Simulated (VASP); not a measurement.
# SnSe3 (Fm-3m) in VASP: relaxation of cell and atoms with PBE

Aim: the relaxation of cell and atoms of SnSe3 with PBE.

Program: VASP 6.6.1. These are calculated values, not measurements. Logs are shortened: lines on timing, memory, paths and dates and some standing lists are left out, and cuts for length are marked.

## (1) The cell of the first run

It takes space group Fm-3m (No. 225, cubic). The conventional cell has a = 7.147 Å, b = 7.147 Å, c = 7.147 Å, α = 90.00°, β = 90.00°, γ = 90.00°. Within 4.1 Å of Sn (site symmetry m-3m) lie 14 Se at 3.09 to 3.57 Å. Within 4.1 Å of Se (site symmetry m-3m) lie 8 Se at 3.09 Å and 6 Sn at 3.57 Å. Se (site symmetry -43m) has 4 Sn at 3.09 Å and 10 Se at 3.09 to 3.57 Å within 4.1 Å.

## (2) Relaxation of cell and atoms, PBE

Contents of INCAR:

```
SYSTEM = SnSe3
  PREC = Accurate
  ENCUT = 500
  EDIFF = 1E-7
  ISMEAR = 0
  SIGMA = 0.1
  LREAL = .FALSE.
  LASPH = .TRUE.
  NELM = 120
  ALGO = Normal
  ISIF = 3
  LWAVE = .FALSE.
  LCHARG = .FALSE.
  GGA = PE
  IBRION = 2
  NSW = 100
  EDIFFG = -0.01
  GGA_COMPAT = .FALSE.
  NELMIN = 4
```

Contents of KPOINTS:

```
regular mesh
0
G
  12 12 12
  0 0 0
```

Contents of POSCAR:

```
SnSe3
1.0
    0.0000000000      3.5732968125      3.5732968125
    3.5732968125      0.0000000000      3.5732968125
    3.5732968125      3.5732968125      0.0000000000
Sn Se
1 3
Direct
    0.0000000000      0.0000000000      0.0000000000
    0.5000000000      0.5000000000      0.5000000000
    0.2500000000      0.2500000000      0.2500000000
    0.7500000000      0.7500000000      0.7500000000
```

Potentials or basis: VASP PAW PBE potentials, release 64 (Sn_d, Se).

Launch:

```bash
$ cat potpaw_PBE.64/Sn_d/POTCAR potpaw_PBE.64/Se/POTCAR > POTCAR
$ mpirun -np 1 vasp_std > vasp.out
```

OUTCAR:

```text
SYSTEM = SnSe3
   PREC = Accurate
   ENCUT = 500
   EDIFF = 1E-7
   ISMEAR = 0
   LREAL = .FALSE.
   LASPH = .TRUE.
   NELM = 120
   ISIF = 3
   GGA = PE
   IBRION = 2
   NSW = 100
   EDIFFG = -0.01
   NELMIN = 4

 ion  position               nearest neighbor table
   1  0.000  0.000  0.000-   4 3.09   4 3.09   4 3.09   3 3.09   3 3.09   3 3.09   4 3.09   3 3.09

   2  0.500  0.500  0.500-
   3  0.250  0.250  0.250-   1 3.09   1 3.09   1 3.09   1 3.09
   4  0.750  0.750  0.750-   1 3.09   1 3.09   1 3.09   1 3.09

  LATTYP: Found a face centered cubic cell.
 ALAT       =     7.1465936250

  Lattice vectors:

 A1 = (   0.0000000000,   3.5732968125,   3.5732968125)
 A2 = (   3.5732968125,   0.0000000000,   3.5732968125)
 A3 = (   3.5732968125,   3.5732968125,   0.0000000000)

Analysis of symmetry for initial positions (statically):
=====================================================================
 Subroutine PRICEL returns:
 Original cell was already a primitive cell.

 Routine SETGRP: Setting up the symmetry group for a
 face centered cubic supercell.

 Subroutine GETGRP returns: Found 48 space group operations
 (whereof 48 operations were pure point group operations)
 out of a pool of 48 trial point group operations.

The static configuration has the point symmetry O_h .

Analysis of symmetry for dynamics (positions and initial velocities):
=====================================================================
 Subroutine PRICEL returns:
 Original cell was already a primitive cell.

 Routine SETGRP: Setting up the symmetry group for a
 face centered cubic supercell.

 Subroutine GETGRP returns: Found 48 space group operations
 (whereof 48 operations were pure point group operations)
 out of a pool of 48 trial point group operations.

The dynamic configuration has the point symmetry O_h .

 Subroutine INISYM returns: Found 48 space group operations
 (whereof 48 operations are pure point group operations),
 and found     1 'primitive' translations

----------------------------------------------------------------------------------------

                                     Primitive cell

  volume of cell :      91.2509

  direct lattice vectors                    reciprocal lattice vectors
     0.000000000  3.573296813  3.573296813    -0.139926803  0.139926803  0.139926803
     3.573296813  0.000000000  3.573296813     0.139926803 -0.139926803  0.139926803
     3.573296813  3.573296813  0.000000000     0.139926803  0.139926803 -0.139926803

  length of vectors
     5.053404815  5.053404815  5.053404815     0.242360333  0.242360333  0.242360333

  position of ions in fractional coordinates (direct lattice)
     0.000000000  0.000000000  0.000000000
     0.500000000  0.500000000  0.500000000
     0.250000000  0.250000000  0.250000000
     0.750000000  0.750000000  0.750000000

  ion indices of the primitive-cell ions
   primitive index   ion index
                 1           1
                 2           2
                 3           3
                 4           4

----------------------------------------------------------------------------------------

 KPOINTS: regular mesh

Automatic generation of k-mesh.
 Grid dimensions read from file:
 generate k-points for:   12   12   12

 Generating k-lattice:

  Cartesian coordinates                     Fractional coordinates (reciprocal lattice)
    -0.011660567  0.011660567  0.011660567     0.083333333  0.000000000  0.000000000
     0.011660567 -0.011660567  0.011660567     0.000000000  0.083333333  0.000000000
     0.011660567  0.011660567 -0.011660567     0.000000000  0.000000000  0.083333333

  Length of vectors
     0.020196694  0.020196694  0.020196694

  Shift w.r.t. Gamma in fractional coordinates (k-lattice)
     0.000000000  0.000000000  0.000000000

 Subroutine IBZKPT returns following result:
 ===========================================

 Found     72 irreducible k-points:

 Following reciprocal coordinates:
            Coordinates               Weight
  0.000000  0.000000  0.000000      1.000000
  0.083333  0.000000  0.000000      8.000000
  0.166667  0.000000  0.000000      8.000000
  0.250000  0.000000  0.000000      8.000000
  0.333333  0.000000  0.000000      8.000000
  0.416667  0.000000  0.000000      8.000000
[... 16 lines left out ...]
  0.500000  0.166667  0.000000     24.000000
 -0.416667  0.166667  0.000000     24.000000
 [... further k-points ...]
   k-points           NKPTS =     72   k-points in BZ     NKDIM =     72   number of bands    NBANDS=     20
   number of dos      NEDOS =    301   number of ions     NIONS =      4
   total plane-waves  NPLWV =  64000
   dimension x,y,z NGX =    40 NGY =   40 NGZ =   40
   dimension x,y,z NGXF=    80 NGYF=   80 NGZF=   80
   ions per type =               1   3
   NGX,Y,Z   is equivalent  to a cutoff of  13.16, 13.16, 13.16 a.u.
   NGXF,Y,Z  is equivalent  to a cutoff of  26.32, 26.32, 26.32 a.u.
 SYSTEM =  SnSe3
   PREC   = accura    normal or accurate (medium, high low for compatibility)
   ISTART =      0    job   : 0-new  1-cont  2-samecut
   ICHARG =      2    charge: 1-file 2-atom 10-const
   ISPIN  =      1    spin polarized calculation?
   LNONCOLLINEAR =      F non collinear calculations
   LSORBIT =      F    spin-orbit coupling
   LASPH  =      T    aspherical Exc in radial PAW
   ENCUT  =  500.0 eV  36.75 Ry    6.06 a.u.   9.21  9.21  9.21*2*pi/ulx,y,z
   NELM   =    120;   NELMIN=  4; NELMDL= -5     # of ELM steps
   EDIFF  = 0.1E-06   stopping-criterion for ELM
   LREAL  =      F    real-space projection
   EDIFFG = -.1E-01   stopping-criterion for IOM
   NSW    =    100    number of steps for IOM
   IBRION =      2    ionic relax: 0-MD 1-quasi-New 2-CG
   NFREE  =      1    steps in history (QN), initial steepest desc. (CG)
   ISIF   =      3    stress and relaxation
   ISYM   =      2    0-nonsym 1-usesym 2-fastsym
   POTIM  = 0.5000    time-step for ionic-motion
   TEBEG  =    0.0;   TEEND  =   0.0 temperature during run
   PSTRESS=    0.0 pullay stress
   NELECT =      32.0000    total number of electrons
   NUPDOWN=      -1.0000    fix difference up-down
   EMIN   =  10.00;   EMAX   =-10.00  energy-range for DOS
   EFERMI =   0.00;   METHOD = LEGACY
   ISMEAR =     0;   SIGMA  =   0.10  broadening in eV -4-tet -1-fermi 0-gaus
   EFERMI_NEDOS =   21; number of points for ismear=-14 and -15
   IALGO  =     38    algorithm
   IMIX   =      4    mixing-type and parameters
     AMIX     =   0.40;   BMIX     =  1.00
     AMIX_MAG =   1.60;   BMIX_MAG =  1.00
  volume/ion in A,a.u.               =      22.81       153.95
  Fermi-wavevector in a.u.,A,eV,Ry     =   1.154460  2.181614 18.133559  1.332779
  Thomas-Fermi vector in A             =   2.291097
   LORBIT       =      0    0 simple, 1 ext, 2 COOP (PROOUT), +10 PAW based schemes
   GGA     = PE    functional components
   LHFCALC =     F    Hartree Fock is set to
   AEXX    =    0.0000 exact exchange contribution
   IVDW    =     0    specifies the selected vdW correction
   LEPSILON=     F    determine dielectric tensor
   LRPA    =     F    only Hartree local field effects (RPA)
 conjugate gradient relaxation of ions
 non-spin polarized calculation
 Gauss-broadening in eV      SIGMA  =   0.10
  energy-cutoff  :      500.00
  volume of cell :       91.25
 maximum number of plane-waves:      2334
 NGX is ok and might be reduce to    40
   NGX = 19   NGY = 19   NGZ = 19

--------------------------------------- Ionic step        1  -------------------------------------------

 number of electron      32.0000005 magnetization

 Free energy of the ion-electron system (eV)
  ---------------------------------------------------
  ext. energy  EPLUGINS =         0.00000000
  ---------------------------------------------------
  free energy    TOTEN  =       -13.37575111 eV

  energy without entropy =      -13.36225625  energy(sigma->0) =      -13.36900368

------------------------ aborting loop because EDIFF is reached ----------------------------------------

  FORCE on cell =-STRESS in cart. coord.  units (eV):
  Direction    XX          YY          ZZ          XY          YZ          ZX
  --------------------------------------------------------------------------------------
  -------------------------------------------------------------------------------------
  Total       -0.5951800     -0.5951800     -0.5951800      0.0000000      0.0000000     -0.0000000
  in kB      -10.4501291    -10.4501291    -10.4501291      0.0000000      0.0000000     -0.0000000
  external PRESSURE =     -10.4501291 kB  Pullay stress =       0.0000000 kB

 VOLUME and BASIS-vectors are now :
 -----------------------------------------------------------------------------
  energy-cutoff  :      500.00
  volume of cell :       91.25
      direct lattice vectors                 reciprocal lattice vectors
     0.000000000  3.573296813  3.573296813    -0.139926803  0.139926803  0.139926803
     3.573296813  0.000000000  3.573296813     0.139926803 -0.139926803  0.139926803
     3.573296813  3.573296813  0.000000000     0.139926803  0.139926803 -0.139926803
[... 39 lines left out ...]
 POSITION                                       TOTAL-FORCE (eV/Angst)
 -----------------------------------------------------------------------------------
      3.54765      3.54765      7.09529         0.000000      0.000000      0.000000
      3.54765      3.54765      3.54765         0.000000      0.000000      0.000000
      1.77382      1.77382      1.77382        -0.000000     -0.000000     -0.000000
      5.32147      5.32147      5.32147         0.000000      0.000000      0.000000
 -----------------------------------------------------------------------------------
    total drift:                               -0.000000     -0.000000      0.000000

  FREE ENERGIE OF THE ION-ELECTRON SYSTEM (eV)
  ---------------------------------------------------
  free  energy   TOTEN  =       -13.3812544953 eV

  energy  without entropy=      -13.3677763938  energy(sigma->0) =      -13.37451544

--------------------------------------- Ionic step        3  -------------------------------------------

 number of electron      32.0000001 magnetization

 Free energy of the ion-electron system (eV)
  ---------------------------------------------------
  ext. energy  EPLUGINS =         0.00000000
  ---------------------------------------------------
  free energy    TOTEN  =       -13.38138305 eV

  energy without entropy =      -13.36790618  energy(sigma->0) =      -13.37464461

 E-fermi :   5.8911     XC(G=0): -10.4228

 val. band max:        5.8881009240   @ k =   0.2500   0.1667   0.0833
 cond. band min:       5.8918805639   @ k =  -0.2500   0.4167   0.1667
 fundamental gap:      0.0037796399
 Fermi energy:         5.8911393763

 k-point     1 :       0.0000    0.0000    0.0000
  band No.  band energies     occupation
      1     -15.5122      2.00000
      2     -15.5122      2.00000
      3     -15.5122      2.00000
      4     -15.5049      2.00000
      5     -15.5049      2.00000
      6      -9.0945      2.00000
[... 12 lines left out ...]
     19      10.2688      0.00000
     20      10.2688      0.00000
[... 507 lines left out ...]
 k-point    24 :      -0.4167    0.1667    0.0000
  band No.  band energies     occupation
      1     -15.5150      2.00000
      2     -15.5114      2.00000
      3     -15.5097      2.00000
      4     -15.5052      2.00000
      5     -15.5046      2.00000
      6      -7.7857      2.00000
[... 12 lines left out ...]
     19       9.2810      0.00000
     20       9.3327      0.00000

 [... further k-points ...]

------------------------ aborting loop because EDIFF is reached ----------------------------------------

  FORCE on cell =-STRESS in cart. coord.  units (eV):
  Direction    XX          YY          ZZ          XY          YZ          ZX
  --------------------------------------------------------------------------------------
  -------------------------------------------------------------------------------------
  Total        0.0020978      0.0020978      0.0020978      0.0000000      0.0000000      0.0000000
  in kB        0.0375316      0.0375316      0.0375316      0.0000000      0.0000000      0.0000000
  external PRESSURE =       0.0375316 kB  Pullay stress =       0.0000000 kB

 VOLUME and BASIS-vectors are now :
 -----------------------------------------------------------------------------
  energy-cutoff  :      500.00
  volume of cell :       89.55
      direct lattice vectors                 reciprocal lattice vectors
     0.000000000  3.550988979  3.550988979    -0.140805844  0.140805844  0.140805844
     3.550988979  0.000000000  3.550988979     0.140805844 -0.140805844  0.140805844
     3.550988979  3.550988979 -0.000000000     0.140805844  0.140805844 -0.140805844

 POSITION                                       TOTAL-FORCE (eV/Angst)
 -----------------------------------------------------------------------------------
      0.00000      0.00000     -0.00000        -0.000000     -0.000000     -0.000000
      3.55099      3.55099      3.55099        -0.000000     -0.000000     -0.000000
      1.77549      1.77549      1.77549         0.000000      0.000000      0.000000
      5.32648      5.32648      5.32648        -0.000000     -0.000000     -0.000000
 -----------------------------------------------------------------------------------
    total drift:                               -0.000000      0.000000      0.000000

  FREE ENERGIE OF THE ION-ELECTRON SYSTEM (eV)
  ---------------------------------------------------
  free  energy   TOTEN  =       -13.3813830485 eV

  energy  without entropy=      -13.3679061775  energy(sigma->0) =      -13.37464461

 reached required accuracy - stopping structural energy minimisation
```

Wall time 8.2 min (1 thread of Intel Xeon 8259CL, shared host); peak memory 0.32 GiB.

What came out:

| Quantity | Value |
| --- | --- |
| Free energy | -13.3814 eV |
| Relaxed volume | 22.39 Å³/atom |
| Relaxed cell | a = 5.022 Å, b = 5.022 Å, c = 5.022 Å, α = 60.00°, β = 60.00°, γ = 60.00° |
| Space group after relaxing (to 0.1 Å) | Fm-3m (No. 225) |
| Energy gained by relaxing | 1.4 meV/atom |
| Ionic steps | 3 |
| Pressure after relaxing | 0.0 GPa |
| Band gap on the k mesh | zero (bands 16 and 17 overlap by 2.08 eV) |

Step by step:
| step | energy change (eV) | largest force (eV/Å) | pressure (GPa) | volume (Å³) |
| --- | --- | --- | --- | --- |
| 1 | 0.0000 | 0.0000 | -1.05 | 91.25 |
| 2 | -0.0055 | 0.0000 | 0.17 | 89.30 |
| 3 | -0.0056 | 0.0000 | 0.00 | 89.55 |

Final structure:
```
Sn Se
1.0
     0.00000    3.55099    3.55099
     3.55099    0.00000    3.55099
     3.55099    3.55099    0.00000
Sn Se
1 3
Direct
  0.00000 0.00000 0.00000
  0.50000 0.50000 0.50000
  0.25000 0.25000 0.25000
  0.75000 0.75000 0.75000
```

Levels at points of the mesh, in eV from the Fermi level:
```tsv
k point	band 12	band 13	band 14	band 15	band 16	band 17	band 18	band 19	band 20
(0.00, 0.00, 0.00)	-3.31	-3.22	-3.22	-3.22	-1.67	-1.67	-1.67	4.38	4.38
(0.50, 0.00, 0.00)	-3.45	-3.45	-2.19	-1.56	0.41	0.41	1.25	2.79	2.79
(0.50, 0.50, 0.00)	-1.78	-0.63	-0.63	-0.52	-0.09	0.32	0.32	3.19	4.43
```

Caveat: spin-orbit coupling is left out, which moves the levels of the heavy elements.
